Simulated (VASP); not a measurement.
# ZnSe (F-43m) in VASP: further runs

ZnSe is run at these levels: PBEsol; tasks: elastic constants.

Program: VASP 6.6.1. These are calculated values, not measurements. Logs are shortened: lines on timing, memory, paths and dates and some standing lists are left out, and cuts for length are marked.

## (1) The cell of the first run

It takes space group F-43m (No. 216, cubic). The conventional cell has a = 5.533 Å, b = 5.533 Å, c = 5.533 Å, α = 90.00°, β = 90.00°, γ = 90.00°. Zn (site symmetry -43m) has 4 Se at 2.40 Å within 3.2 Å. Se (site symmetry -43m) has 4 Zn at 2.40 Å within 3.2 Å.

## (2) Elastic constants, PBEsol

INCAR reads:

```
SYSTEM = ZnSe
ALGO = Normal ; EDIFF = 1E-8
ENCUT = 600 ; GGA = PS
IBRION = 6 ; ISIF = 3
ISMEAR = 0 ; LASPH = .TRUE.
LCHARG = .TRUE. ; LREAL = .FALSE.
LWAVE = .FALSE. ; NBANDS = 16
NELM = 60 ; NFREE = 2
NSW = 1 ; POTIM = 0.015
PREC = Accurate ; SIGMA = 0.01
```

KPOINTS reads:

```
k-points
0
G
  8 8 8
  0 0 0
```

POSCAR reads:

```
ZnSe
1.0
    0.0000000000      2.7662892421      2.7662892421
    2.7662892421      0.0000000000      2.7662892421
    2.7662892421      2.7662892421      0.0000000000
Zn Se
1 1
Direct
    0.0000000000      0.0000000000      0.0000000000
    0.7500000000      0.7500000000      0.7500000000
```

Potentials or basis: VASP PAW PBE potentials, release 64 (Zn, Se).

Launch:

```
> cat potpaw_PBE.64/Zn/POTCAR potpaw_PBE.64/Se/POTCAR > POTCAR
> mpirun -np 1 vasp_std > vasp.out
```

OUTCAR:

```text
SYSTEM = ZnSe
   EDIFF = 1E-8
   ENCUT = 600
   GGA = PS
   IBRION = 6
   ISIF = 3
   ISMEAR = 0
   LASPH = .TRUE.
   LREAL = .FALSE.
   NELM = 60
   NFREE = 2
   NSW = 1
   POTIM = 0.015
   PREC = Accurate

 ion  position               nearest neighbor table
   1  0.000  0.000  0.000-   2 2.40   2 2.40   2 2.40   2 2.40
   2  0.750  0.750  0.750-   1 2.40   1 2.40   1 2.40   1 2.40

  LATTYP: Found a face centered cubic cell.
 ALAT       =     5.5325784842

  Lattice vectors:

 A1 = (   0.0000000000,   2.7662892421,   2.7662892421)
 A2 = (   2.7662892421,   0.0000000000,   2.7662892421)
 A3 = (   2.7662892421,   2.7662892421,   0.0000000000)

Analysis of symmetry for initial positions (statically):
=====================================================================
 Subroutine PRICEL returns:
 Original cell was already a primitive cell.

 Routine SETGRP: Setting up the symmetry group for a
 face centered cubic supercell.

 Subroutine GETGRP returns: Found 24 space group operations
 (whereof 24 operations were pure point group operations)
 out of a pool of 48 trial point group operations.

The static configuration has the point symmetry T_d .

Analysis of symmetry for dynamics (positions and initial velocities):
=====================================================================
 Subroutine PRICEL returns:
 Original cell was already a primitive cell.

 Routine SETGRP: Setting up the symmetry group for a
 face centered cubic supercell.

 Subroutine GETGRP returns: Found 24 space group operations
 (whereof 24 operations were pure point group operations)
 out of a pool of 48 trial point group operations.

The dynamic configuration has the point symmetry T_d .

 Subroutine INISYM returns: Found 24 space group operations
 (whereof 24 operations are pure point group operations),
 and found     1 'primitive' translations

----------------------------------------------------------------------------------------

                                     Primitive cell

  volume of cell :      42.3373

  direct lattice vectors                    reciprocal lattice vectors
     0.000000000  2.766289242  2.766289242    -0.180747549  0.180747549  0.180747549
     2.766289242  0.000000000  2.766289242     0.180747549 -0.180747549  0.180747549
     2.766289242  2.766289242  0.000000000     0.180747549  0.180747549 -0.180747549

  length of vectors
     3.912123764  3.912123764  3.912123764     0.313063938  0.313063938  0.313063938

  position of ions in fractional coordinates (direct lattice)
     0.000000000  0.000000000  0.000000000
     0.750000000  0.750000000  0.750000000

  ion indices of the primitive-cell ions
   primitive index   ion index
                 1           1
                 2           2

----------------------------------------------------------------------------------------

 KPOINTS: k-points

Automatic generation of k-mesh.
 Grid dimensions read from file:
 generate k-points for:    8    8    8

 Generating k-lattice:

[... 93 lines left out ...]
 non-spin polarized calculation
 Gauss-broadening in eV      SIGMA  =   0.01
  energy-cutoff  :      600.00
  volume of cell :       42.34
 maximum number of plane-waves:      1428
   NGX = 15   NGY = 15   NGZ = 15

--------------------------------------- Ionic step        1  -------------------------------------------

 number of electron      18.0000008 magnetization

 Free energy of the ion-electron system (eV)
  ---------------------------------------------------
  ext. energy  EPLUGINS =         0.00000000
  ---------------------------------------------------
  free energy    TOTEN  =        -6.74058709 eV

  energy without entropy =       -6.74058709  energy(sigma->0) =       -6.74058709

------------------------ aborting loop because EDIFF is reached ----------------------------------------

  FORCE on cell =-STRESS in cart. coord.  units (eV):
  Direction    XX          YY          ZZ          XY          YZ          ZX
  --------------------------------------------------------------------------------------
  -------------------------------------------------------------------------------------
  Total        1.1359900      1.1359900      1.1359900      0.0000000     -0.0000000     -0.0000000
  in kB       42.9894929     42.9894929     42.9894929      0.0000000     -0.0000000     -0.0000000
  external PRESSURE =      42.9894929 kB  Pullay stress =       0.0000000 kB
[... 89 lines left out ...]
  FREE ENERGIE OF THE ION-ELECTRON SYSTEM (eV)
  ---------------------------------------------------
  free  energy   TOTEN  =        -6.7203552924 eV

  energy  without entropy=       -6.7203552924  energy(sigma->0) =       -6.72035529

[... ionic steps 4 to 14 ...]

--------------------------------------- Ionic step       15  -------------------------------------------

 number of electron      18.0000003 magnetization

------------------------ aborting loop because EDIFF is reached ----------------------------------------
[... 67 lines left out ...]
--------------------------------------- Ionic step       17  -------------------------------------------

 number of electron      18.0000008 magnetization

 Free energy of the ion-electron system (eV)
  ---------------------------------------------------
  ext. energy  EPLUGINS =         0.00000000
  ---------------------------------------------------
  free energy    TOTEN  =        -6.73980085 eV

  energy without entropy =       -6.73980085  energy(sigma->0) =       -6.73980085

 E-fermi :   2.2032     XC(G=0):  -9.8590

 val. band max:        2.1526433817   @ k =   0.0000   0.0000   0.0000
 cond. band min:       3.6015255032   @ k =   0.0000   0.0000   0.0000
 fundamental gap:      1.4488821216
 Fermi energy:         2.2032208252

 k-point     1 :       0.0000    0.0000    0.0000
  band No.  band energies     occupation
      1     -11.6454      2.00000
      2      -4.7273      2.00000
      3      -4.7171      2.00000
      4      -4.7069      2.00000
      5      -4.2764      2.00000
      6      -4.2763      2.00000
[... 433 lines left out ...]
      3      -4.5617      2.00000
      4      -4.3245      2.00000
      5      -4.2686      2.00000
      6      -4.0292      2.00000
[... 8 lines left out ...]
     15      15.0123      0.00000
     16      15.9444      0.00000

 [... further k-points ...]
[... 5 lines left out ...]
  --------------------------------------------------------------------------------------
  -------------------------------------------------------------------------------------
  Total        1.1367925      1.1392006      1.1392006      0.0000000     -0.1193727      0.0000000
  in kB       43.0198619     43.1109937     43.1109937      0.0000000     -4.5174443      0.0000000
  external PRESSURE =      43.0806164 kB  Pullay stress =       0.0000000 kB
[... 17 lines left out ...]
  FREE ENERGIE OF THE ION-ELECTRON SYSTEM (eV)
  ---------------------------------------------------
  free  energy   TOTEN  =        -6.7398008509 eV

  energy  without entropy=       -6.7398008509  energy(sigma->0) =       -6.73980085

 INTERNAL STRAIN TENSORS FROM STRAINED CELLS
 ============================================

 INTERNAL STRAIN TENSOR FOR ION    1 for displacements in x,y,z  (eV/Angst):
          X           Y           Z          XY          YZ          ZX
  --------------------------------------------------------------------------------
  x    -0.00000     0.00000     0.00000    -0.00000    -7.96014     0.00000
  y    -0.00000     0.00000     0.00000    -0.00000     0.00000    -7.96017
  z    -0.00000     0.00000     0.00000    -7.96016     0.00000    -0.00000

 INTERNAL STRAIN TENSORS FROM DISPLACED ATOMS
 ============================================

 INTERNAL STRAIN TENSOR FOR ION    1 for displacements in x,y,z  (eV/Angst):
          X           Y           Z          XY          YZ          ZX
  --------------------------------------------------------------------------------
  x     0.00000     0.00000     0.00000     0.00000    -7.95646     0.00000
  y     0.00000     0.00000     0.00000     0.00000     0.00000    -7.95646
  z     0.00000     0.00000     0.00000    -7.95646     0.00000     0.00000

 INTERNAL STRAIN TENSOR FOR ION    2 for displacements in x,y,z  (eV/Angst):
          X           Y           Z          XY          YZ          ZX
  --------------------------------------------------------------------------------
  x     0.00000    -0.00000    -0.00000     0.00000     7.95861     0.00000
  y     0.00000    -0.00000     0.00000     0.00000     0.00000     7.95861
  z     0.00000     0.00000     0.00000     7.95861     0.00000     0.00000

 Eigenvectors and eigenvalues of the dynamical matrix
 ----------------------------------------------------

   1 f  =    6.913162 THz    43.436680 2PiTHz  230.598276 cm-1    28.590529 meV
             X         Y         Z           dx          dy          dz
      0.000000  0.000000  0.000000     0.000000    0.740013    0.000000
      4.149434  4.149434  4.149434     0.000000   -0.672592    0.000000
[... 21 lines left out ...]
   6 f/i=    0.004278 THz     0.026877 2PiTHz    0.142685 cm-1     0.017691 meV
             X         Y         Z           dx          dy          dz
      0.000000  0.000000  0.000000     0.000000    0.000000   -0.672592
      4.149434  4.149434  4.149434     0.000000    0.000000   -0.740013

--------------------------------------------------------------------------------------------------------

 ELASTIC MODULI CONTR FROM IONIC RELAXATION (kBar)
 Direction    XX          YY          ZZ          XY          YZ          ZX
 --------------------------------------------------------------------------------
 XX          -0.0000      0.0000     -0.0000      0.0000     -0.0000     -0.0000
 YY           0.0000     -0.0000      0.0000     -0.0000      0.0000      0.0000
 ZZ          -0.0000      0.0000     -0.0000      0.0000      0.0000     -0.0000
 XY           0.0000     -0.0000      0.0000   -342.6430      0.0000      0.0000
 YZ          -0.0000      0.0000      0.0000      0.0000   -342.6430      0.0000
 ZX          -0.0000      0.0000     -0.0000      0.0000      0.0000   -342.6430
 --------------------------------------------------------------------------------

 TOTAL ELASTIC MODULI (kBar)
 Direction    XX          YY          ZZ          XY          YZ          ZX
 --------------------------------------------------------------------------------
 XX        1023.1596    687.9505    687.9505      0.0000     -0.0000      0.0000
 YY         687.9505   1023.1596    687.9505     -0.0000      0.0000      0.0000
 ZZ         687.9505    687.9505   1023.1596     -0.0000      0.0000     -0.0000
 XY           0.0000     -0.0000     -0.0000    401.6320      0.0000      0.0000
 YZ          -0.0000      0.0000      0.0000      0.0000    401.6320      0.0000
 ZX           0.0000      0.0000     -0.0000      0.0000      0.0000    401.6320
 --------------------------------------------------------------------------------
```

It took 24 min on 1 thread of AMD EPYC 7R13, shared host; peak memory 0.35 GiB.

What came out:

* Elastic constants C11, C12, C44: 107, 73, 40 GPa
* Voigt bulk modulus: 84 GPa
* Highest phonon frequency at Γ, LO-TO splitting left out: 231 cm⁻¹

Phonon frequencies in cm⁻¹ (negative: imaginary):
| q point | frequencies |
| --- | --- |
| (0.000, 0.000, 0.000) | 0 0 0 231 231 231 |

Elastic tensor in Voigt notation (GPa, in the Cartesian axes of the cell as first typed):
```
107  73  73   0   0   0
 73 107  73   0   0   0
 73  73 107   0   0   0
  0   0   0  40   0   0
  0   0   0   0  40   0
  0   0   0   0   0  40
```

Clamped-ion elastic tensor (GPa):
```
107  73  73   0   0   0
 73 107  73   0   0   0
 73  73 107   0   0   0
  0   0   0  74   0   0
  0   0   0   0  74   0
  0   0   0   0   0  74
```

Note on the elastic constants: the cell is under a pressure of 4.3 GPa, the mean of the first three numbers on the first "in kB" line of OUTCAR. With IBRION = 6, VASP's tables follow a convention in which the nine constants of the upper-left block (C11, C12, …, C33) lack the cell's pressure, while stability, moduli and sound speeds follow from the slopes of stress against strain, which include it. So 4.3 GPa was added to those nine, and the others, such as C44, are unchanged. That makes C11 107 GPa in place of 102, and the Voigt bulk modulus 84 GPa in place of 80. The table in the OUTCAR excerpt is as VASP printed it.

Caveat: the cell is under stress, which shifts elastic constants; the PAW data sets were made with another functional, which shifts forces and pressure a little.

## (3) Elastic constants, PBEsol

This run uses another cell than the first one, of 21.71 Å³/atom.

INCAR reads:

```
PREC = Accurate
ENCUT = 600
EDIFF = 1E-8
ISMEAR = 0
SIGMA = 0.01
LREAL = F
LASPH = T
NELM = 100
ALGO = Normal
ISIF = 3
LWAVE = F
LCHARG = T
GGA = PS
NBANDS = 16
IBRION = 6
NFREE = 2
POTIM = 0.015
NSW = 1
```

KPOINTS reads:

```
Automatic mesh
0
Gamma
  8 8 8
```

POSCAR reads:

```
ZnSe
1.0
    0.0000000000      2.7896089410      2.7896089410
    2.7896089410      0.0000000000      2.7896089410
    2.7896089410      2.7896089410      0.0000000000
Zn Se
1 1
Direct
    0.0000000000      0.0000000000      0.0000000000
    0.7500000000      0.7500000000      0.7500000000
```

Potentials or basis: VASP PAW PBE potentials, release 64 (Zn, Se).

Launch:

```
> cat potpaw_PBE.64/Zn/POTCAR potpaw_PBE.64/Se/POTCAR > POTCAR
> mpirun -np 1 vasp_std > vasp.out
```

Wall time 22 min (1 thread of AMD EPYC 7R13, shared host); peak memory 0.36 GiB.

It converged, with:

* Elastic constants C11, C12, C44: 98, 64, 40 GPa
* Voigt bulk modulus: 75 GPa
* Highest phonon frequency at Γ, LO-TO splitting left out: 221 cm⁻¹

Phonon frequencies in cm⁻¹ (negative: imaginary):
```
              q point        frequencies
(0.000, 0.000, 0.000)  0 0 0 221 221 221
```

Elastic tensor in Voigt notation (GPa, in the Cartesian axes of the cell as first typed):
```
98 64 64  0  0  0
64 98 64  0  0  0
64 64 98  0  0  0
 0  0  0 40  0  0
 0  0  0  0 40  0
 0  0  0  0  0 40
```

Clamped-ion elastic tensor (GPa):
```
98 64 64  0  0  0
64 98 64  0  0  0
64 64 98  0  0  0
 0  0  0 68  0  0
 0  0  0  0 68  0
 0  0  0  0  0 68
```

Note on the elastic constants: here the cell is under a pressure of 2.3 GPa, so 2.3 GPa was added to the nine constants of the upper-left block (C11, C12, …, C33). That makes C11 98 GPa in place of 96, and the Voigt bulk modulus 75 GPa in place of 73.

Caveat: the cell is under stress, which shifts elastic constants; the PAW data sets were made with another functional, which shifts forces and pressure a little.

## (4) Elastic constants, PBEsol

This run uses another cell than the first one, of 22.02 Å³/atom.

INCAR reads:

```
SYSTEM = ZnSe
ALGO = Normal ; EDIFF = 1E-8
ENCUT = 600 ; GGA = PS
IBRION = 6 ; ISIF = 3
ISMEAR = 0 ; LASPH = .TRUE.
LCHARG = .FALSE. ; LREAL = .FALSE.
LWAVE = .FALSE. ; NELM = 100
NFREE = 2 ; NSW = 1
POTIM = 0.015 ; PREC = Accurate
SIGMA = 0.01
```

KPOINTS reads:

```
k-points
0
G
  8 8 8
  0 0 0
```

POSCAR reads:

```
ZnSe
1.0
    0.0000000000      2.8027645003      2.8027645003
    2.8027645003      0.0000000000      2.8027645003
    2.8027645003      2.8027645003      0.0000000000
Zn Se
1 1
Direct
    0.0000000000      0.0000000000      0.0000000000
    0.7500000000      0.7500000000      0.7500000000
```

Launch:

```
> cat potpaw_PBE.64/Zn/POTCAR potpaw_PBE.64/Se/POTCAR > POTCAR
> mpirun -np 1 vasp_std > vasp.out
```

Run time: 19 min. Hardware: 1 thread of AMD EPYC 7R13, shared host; peak memory 0.34 GiB.

Results (log left out):

```yaml
Elastic_constants_C11_C12_C44: 94, 59, 40 GPa
Voigt_bulk_modulus: 71 GPa
Highest_phonon_frequency_at_Γ_LO-TO_splitting_left_out: 215 cm⁻¹
```

Phonon frequencies in cm⁻¹ (negative: imaginary):
| q point | frequencies |
| --- | --- |
| (0.000, 0.000, 0.000) | 0 0 0 215 215 215 |

Elastic tensor in Voigt notation (GPa, in the Cartesian axes of the cell as first typed):
```
94 59 59  0  0  0
59 94 59  0  0  0
59 59 94  0  0  0
 0  0  0 40  0  0
 0  0  0  0 40  0
 0  0  0  0  0 40
```

Clamped-ion elastic tensor (GPa):
```
94 59 59  0  0  0
59 94 59  0  0  0
59 59 94  0  0  0
 0  0  0 64  0  0
 0  0  0  0 64  0
 0  0  0  0  0 64
```

Note on the elastic constants: here the cell is under a pressure of 1.3 GPa, so 1.3 GPa was added to the nine constants of the upper-left block (C11, C12, …, C33). That makes C11 94 GPa in place of 93, and the Voigt bulk modulus 71 GPa in place of 69.

Caveat: the cell is under stress, which shifts elastic constants; the PAW data sets were made with another functional, which shifts forces and pressure a little.
